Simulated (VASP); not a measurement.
# Nb2Pd5Pt (P1) in VASP: further runs, part 2 of 2

VASP 6.6.1. Earlier steps stand in the parts before.

## 4. Single point, PBE

This run uses another cell than the first one, of 17.20 Å³/atom.

INCAR

```
PREC     = Accurate       # precision mode
ENCUT    = 400            # plane-wave cutoff, eV
EDIFF    = 1E-6           # SCF threshold, eV
ISMEAR   = 1              # smearing method
SIGMA    = 0.15           # smearing width, eV
LREAL    = F              # projectors in reciprocal space
LASPH    = T              # aspherical terms in the spheres
NELM     = 120            # most SCF steps
ALGO     = Normal         # electronic algorithm
ISIF     = 2              # what is computed and relaxed
LWAVE    = F              # write WAVECAR
LCHARG   = F              # write CHGCAR
GGA      = PE             # functional
NBANDS   = 53             # bands
GGA_COMPAT= F
```

KPOINTS

```
Automatic mesh
0
Gamma
  3 4 2
```

POSCAR

```
Nb2Pd5Pt
1.0
   -1.9186670000      2.0700540000      4.2060380000
    4.0096550000      0.0504020000      0.0600120000
    2.0194710000      6.0880430000     -4.0963080000
Nb Pt Pd
2 1 5
Direct
    0.9769624711      0.9465133241      0.9846929078
    0.4959661414      0.0112787526      0.4738760606
    0.1578934616      0.2833937543      0.6413440897
    0.6344127281      0.2419771249      0.1415231895
    0.3463045430      0.7721795404      0.8704985333
    0.8732377648      0.7438693915      0.3751803604
    0.2460057520      0.4681492804      0.2534965915
    0.7361753280      0.5023915832      0.7518941271
```

Potentials or basis: VASP PAW PBE potentials, release 64 (Nb_sv, Pt, Pd).

Started as:

```sh
cat potpaw_PBE.64/Nb_sv/POTCAR potpaw_PBE.64/Pt/POTCAR potpaw_PBE.64/Pd/POTCAR > POTCAR
mpirun -np 1 vasp_std > vasp.out
```

OUTCAR:

```text
PREC = Accurate
   ENCUT = 400
   EDIFF = 1E-6
   ISMEAR = 1
   LREAL = F
   LASPH = T
   NELM = 120
   ISIF = 2
   GGA = PE

 ion  position               nearest neighbor table
   1  0.977  0.947  0.985-   5 2.59   8 2.64   3 2.79   4 2.83   7 2.88   8 2.91   6 2.98   5 2.99
                             4 3.00   7 3.07   5 3.15   4 3.17
   2  0.496  0.011  0.474-   4 2.61   7 2.62   6 2.81   7 2.86   6 2.87   3 2.91   8 2.91   6 2.93
                             3 2.97   8 3.03   5 3.09   3 3.21
   3  0.158  0.283  0.641-   5 2.63   8 2.74   5 2.75   1 2.79   6 2.87   2 2.91   8 2.93   7 2.94
                             2 2.97   8 3.10   6 3.11   2 3.21
   4  0.634  0.242  0.142-   2 2.61   6 2.74   7 2.80   6 2.81   1 2.83   7 2.89   5 2.95   8 2.96
                             1 3.00   7 3.02   5 3.08   1 3.17
   5  0.346  0.772  0.870-   1 2.59   3 2.63   3 2.75   8 2.90   8 2.91   7 2.92   4 2.95   8 2.96
                             1 2.99   4 3.08   2 3.09   1 3.15
   6  0.873  0.744  0.375-   4 2.74   4 2.81   2 2.81   3 2.87   7 2.87   2 2.87   7 2.91   8 2.92
                             2 2.93   1 2.98   7 2.98   3 3.11
   7  0.246  0.468  0.253-   2 2.62   4 2.80   2 2.86   6 2.87   1 2.88   4 2.89   6 2.91   5 2.92
                             3 2.94   6 2.98   4 3.02   1 3.07
   8  0.736  0.502  0.752-   1 2.64   3 2.74   5 2.90   2 2.91   5 2.91   1 2.91   6 2.92   3 2.93
                             5 2.96   4 2.96   2 3.03   3 3.10

  LATTYP: Found a triclinic cell.
 ALAT       =    12.1513492530
 B/A-ratio  =     0.6181119287
 C/A-ratio  =     1.2298711194
 COS(alpha) =     0.0029032676
 COS(beta)  =     0.5929012962
 COS(gamma) =     0.8006494856

  Lattice vectors:

 A1 = (  -7.9477930000,  -4.0683910000,   8.2423340000)
 A2 = (  -5.9283220000,   2.0196520000,   4.1460260000)
 A3 = (  -2.1202750000, -14.2461400000,   3.9865780000)

Analysis of symmetry for initial positions (statically):
=====================================================================
 Subroutine PRICEL returns:
 Original cell was already a primitive cell.

 Routine SETGRP: Setting up the symmetry group for a
 triclinic supercell.

 Subroutine GETGRP returns: Found  1 space group operations
 (whereof  1 operations were pure point group operations)
 out of a pool of  2 trial point group operations.

The static configuration has the point symmetry C_1 .

Analysis of symmetry for dynamics (positions and initial velocities):
=====================================================================
 Subroutine PRICEL returns:
 Original cell was already a primitive cell.

 Routine SETGRP: Setting up the symmetry group for a
 triclinic supercell.

 Subroutine GETGRP returns: Found  1 space group operations
 (whereof  1 operations were pure point group operations)
 out of a pool of  2 trial point group operations.

The dynamic configuration has the point symmetry C_1 .

 Subroutine INISYM returns: Found  1 space group operations
 (whereof  1 operations are pure point group operations),
 and found     1 'primitive' translations

----------------------------------------------------------------------------------------

                                     Primitive cell

  volume of cell :     137.5935
[... 68 lines left out ...]
  0.333333  0.250000  0.500000      2.000000
 -0.333333  0.250000  0.500000      2.000000
  0.000000  0.500000  0.500000      1.000000
  0.333333  0.500000  0.500000      2.000000
   k-points           NKPTS =     14   k-points in BZ     NKDIM =     14   number of bands    NBANDS=     53
   number of dos      NEDOS =    301   number of ions     NIONS =      8
   total plane-waves  NPLWV =  50400
   dimension x,y,z NGX =    36 NGY =   28 NGZ =   50
   dimension x,y,z NGXF=    72 NGYF=   56 NGZF=  100
   ions per type =               2   1   5
   NGX,Y,Z   is equivalent  to a cutoff of  11.82, 11.61, 10.92 a.u.
   NGXF,Y,Z  is equivalent  to a cutoff of  23.63, 23.21, 21.84 a.u.
 SYSTEM =  unknown system
   PREC   = accura    normal or accurate (medium, high low for compatibility)
   ISTART =      0    job   : 0-new  1-cont  2-samecut
   ICHARG =      2    charge: 1-file 2-atom 10-const
   ISPIN  =      1    spin polarized calculation?
   LNONCOLLINEAR =      F non collinear calculations
   LSORBIT =      F    spin-orbit coupling
   LASPH  =      T    aspherical Exc in radial PAW
   ENCUT  =  400.0 eV  29.40 Ry    5.42 a.u.   8.26  6.54 12.41*2*pi/ulx,y,z
   NELM   =    120;   NELMIN=  2; NELMDL= -5     # of ELM steps
   EDIFF  = 0.1E-05   stopping-criterion for ELM
   LREAL  =      F    real-space projection
   EDIFFG = 0.1E-04   stopping-criterion for IOM
   NSW    =      0    number of steps for IOM
   IBRION =     -1    ionic relax: 0-MD 1-quasi-New 2-CG
   NFREE  =      0    steps in history (QN), initial steepest desc. (CG)
   ISIF   =      2    stress and relaxation
   ISYM   =      2    0-nonsym 1-usesym 2-fastsym
   POTIM  = 0.5000    time-step for ionic-motion
   TEBEG  =    0.0;   TEEND  =   0.0 temperature during run
   PSTRESS=    0.0 pullay stress
   NELECT =      86.0000    total number of electrons
   NUPDOWN=      -1.0000    fix difference up-down
   EMIN   =  10.00;   EMAX   =-10.00  energy-range for DOS
   EFERMI =   0.00;   METHOD = LEGACY
   ISMEAR =     1;   SIGMA  =   0.15  broadening in eV -4-tet -1-fermi 0-gaus
   EFERMI_NEDOS =   21; number of points for ismear=-14 and -15
   IALGO  =     38    algorithm
   IMIX   =      4    mixing-type and parameters
     AMIX     =   0.40;   BMIX     =  1.00
     AMIX_MAG =   1.60;   BMIX_MAG =  1.00
  volume/ion in A,a.u.               =      17.20       116.07
  Fermi-wavevector in a.u.,A,eV,Ry     =   1.399722  2.645091 26.656820  1.959221
  Thomas-Fermi vector in A             =   2.522753
   LORBIT       =      0    0 simple, 1 ext, 2 COOP (PROOUT), +10 PAW based schemes
   GGA     = PE    functional components
   LHFCALC =     F    Hartree Fock is set to
   AEXX    =    0.0000 exact exchange contribution
   IVDW    =     0    specifies the selected vdW correction
   LEPSILON=     F    determine dielectric tensor
   LRPA    =     F    only Hartree local field effects (RPA)
 non-spin polarized calculation
 Methfessel and Paxton  Order N= 1 SIGMA  =   0.15
  energy-cutoff  :      400.00
  volume of cell :      137.59
 maximum number of plane-waves:      2517
 NGX is ok and might be reduce to    36
   NGX = 17   NGY = 13   NGZ = 25

 number of electron      86.0000008 magnetization

 Free energy of the ion-electron system (eV)
  ---------------------------------------------------
  ext. energy  EPLUGINS =         0.00000000
  ---------------------------------------------------
  free energy    TOTEN  =       -55.16590119 eV

  energy without entropy =      -55.16759976  energy(sigma->0) =      -55.16646738

 E-fermi :   9.5127     XC(G=0): -12.4535

 val. band max:        9.4918605523   @ k =   0.3333   0.2500   0.0000
 cond. band min:       9.5244724588   @ k =   0.0000   0.2500   0.5000
 fundamental gap:      0.0326119065
 Fermi energy:         9.5127442421

 k-point     1 :       0.0000    0.0000    0.0000
  band No.  band energies     occupation
      1     -46.4774      2.00000
      2     -46.4445      2.00000
      3     -22.4970      2.00000
      4     -22.4671      2.00000
      5     -22.4552      2.00000
      6     -22.4291      2.00000
[... 773 lines left out ...]
     52      11.7079     -0.00000
     53      11.9658     -0.00000

------------------------ aborting loop because EDIFF is reached ----------------------------------------

  FORCE on cell =-STRESS in cart. coord.  units (eV):
  Direction    XX          YY          ZZ          XY          YZ          ZX
  --------------------------------------------------------------------------------------
  -------------------------------------------------------------------------------------
  Total       -9.2458275     -9.6272774    -11.7528776     -2.2436444     -0.7328872     -1.9626999
  in kB     -107.6610359   -112.1027466   -136.8538382    -26.1256317     -8.5339458    -22.8542344
  external PRESSURE =    -118.8725402 kB  Pullay stress =       0.0000000 kB

 VOLUME and BASIS-vectors are now :
 -----------------------------------------------------------------------------
  energy-cutoff  :      400.00
  volume of cell :      137.59
      direct lattice vectors                 reciprocal lattice vectors
    -1.918667000  2.070054000  4.206038000    -0.004155850  0.120252616  0.176673844
     4.009655000  0.050402000  0.060012000     0.247730650 -0.004611562  0.115276848
     2.019471000  6.088043000 -4.096308000    -0.000637855  0.123406327 -0.061026931

 POSITION                                       TOTAL-FORCE (eV/Angst)
 -----------------------------------------------------------------------------------
      3.90929      8.06492      0.13234         1.067544      0.413381     -0.195397
      0.05061      3.91222      0.14559        -0.119042      1.132878     -0.952333
      2.12854      4.24566     -1.94603        -0.082486     -1.754047     -0.173613
      0.03882      2.18706      2.10316        -0.151219     -1.153132      0.364935
      4.18968      6.05542     -2.06292        -1.072154      1.090741      0.410658
      2.06487      4.12926      2.18066        -0.085674      0.301637      0.094577
      1.91704      2.07614      0.02440         0.568711     -0.194045      0.073293
      2.12037      6.12681      0.04654        -0.125680      0.162587      0.377880
 -----------------------------------------------------------------------------------
    total drift:                               -0.000569     -0.001635      0.000766

  FREE ENERGIE OF THE ION-ELECTRON SYSTEM (eV)
  ---------------------------------------------------
  free  energy   TOTEN  =       -55.1659011909 eV

  energy  without entropy=      -55.1675997582  energy(sigma->0) =      -55.16646738
```

Wall time 97 s (1 thread of Intel Xeon (Emerald Rapids), shared host); peak memory 0.24 GiB.

What came out:

| Quantity | Value |
| --- | --- |
| Free energy | -55.1659 eV |
| Pressure | -11.9 GPa |
| Largest force | 1.765 eV/Å |
| Band gap on the k mesh | zero (bands 43 and 44 overlap by 0.47 eV) |

Forces on the atoms (eV/Å):
```
Nb   1.068  0.413 -0.195
Nb  -0.119  1.133 -0.952
Pt  -0.082 -1.754 -0.174
Pd  -0.151 -1.153  0.365
Pd  -1.072  1.091  0.411
Pd  -0.086  0.302  0.095
Pd   0.569 -0.194  0.073
Pd  -0.126  0.163  0.378
```

Levels at points of the mesh, in eV from the Fermi level:
```csv
k point,band 41,band 42,band 43,band 44,band 45,band 46
"(0.00, 0.00, 0.00)",-0.53,-0.33,0.13,0.55,0.81,0.90
"(0.00, 0.50, 0.00)",-0.78,-0.72,-0.07,0.49,0.70,0.76
"(0.00, 0.00, 0.50)",-0.72,-0.56,0.29,0.38,0.69,0.94
"(0.00, 0.50, 0.50)",-0.94,-0.86,-0.38,-0.17,0.37,0.65
```

Caveat: the k points lie up to 0.45 Å⁻¹ apart; spin-orbit coupling is left out, which moves the levels of the heavy elements; forces of over 1 eV/Å act on the atoms, so gaps and moduli don't describe the material at rest.

## 5. Overview

| cell | gap on the mesh (eV) | pressure (GPa) | largest force (eV/Å) |
| --- | --- | --- | --- |
| a = 4.948, b = 3.917, c = 7.434 Å, angles 74.5, 102.7, 111.2°, 8 atoms, atomic positions A | none | -2.1 | 1.88 |
| a = 4.978, b = 3.941, c = 7.480 Å, angles 74.5, 102.7, 111.2°, 8 atoms, atomic positions B | none | -1.4 | 2.88 |
| a = 5.065, b = 4.010, c = 7.611 Å, angles 74.5, 102.7, 111.2°, 8 atoms, atomic positions C | none | -11.9 | 1.76 |

Alike in all rows: task single point; level PBE; potentials or basis VASP PAW PBE potentials, release 64 (Nb_sv, Pt, Pd); no spin polarisation; k mesh 3 × 4 × 2; cutoff (eV) 400; smearing methfessel-paxton 0.15 eV.

Caveats: all runs use coarse meshes; spin-orbit coupling is left out, which moves the levels of the heavy elements; forces of over 1 eV/Å act on the atoms, so gaps and moduli don't describe the material at rest.

Absolute energies hang on the potentials; compare differences alone.

The gap in the log of VASP goes by the Fermi energy; the results here count the filled bands.